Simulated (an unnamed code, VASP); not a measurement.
## One calculation of TaN, two programs

```
Ta N
1.0
     0.00000    2.14385    2.25104
     2.14385    0.00000    2.25104
     2.14385    2.14385    0.00000
Ta N
1 1
Direct
  0.50000 0.50000 0.50000
  0.00000 0.00000 0.00000
```

Alike in both runs: task single point; functional PBEsol; k mesh 20 × 20 × 20; occupations gaussian, width 0.15 eV; no spin polarisation.

|  | VASP | unnamed code |
| --- | --- | --- |
| version | VASP 6.6.1 | unnamed code |
| potentials or method | VASP PAW PBE potentials, release 64 (Ta_sv_GW, N) | scalar-relativistic, plane waves, PAW |
| plane-wave cutoff (eV) | 700 | 420 |
| valence electrons in the cell | 18 | 18 |

VASP gave:

| Property | Result |
| --- | --- |
| gap on the k mesh at the Fermi level (eV) | none |
| pressure (GPa) | 6.7 |
| traceless stress, the component that is largest in VASP (GPa) | -18.57 |

Task: What did the unnamed code give for the same quantities?

Result: gap on the k mesh at the Fermi level (eV): none; pressure (GPa): 6.6; traceless stress, the component that is largest in VASP (GPa): -18.51.

VASP's potentials were made for PBE, not for PBEsol. A gap of «none» marks a metal or a gap that the smearing closes. The functional is the same, so the differences come from potentials, cutoffs and numerics.

Neither program's run includes spin-orbit coupling.

Time and hardware:

- unnamed code: 30 s of wall time on 1 thread of an Intel Xeon at 2.5 GHz (Skylake/Cascade Lake), started by `dft run input.yaml --threads 1 --pin off --max-ram 2560MiB --backend cpu --events-out ev --progress --plain --runs-dir out`.

Each run was timed once on a shared host, so it is rough. A time includes anything else that the run computed. The unnamed code was a development build. These times show the scale of the cost.
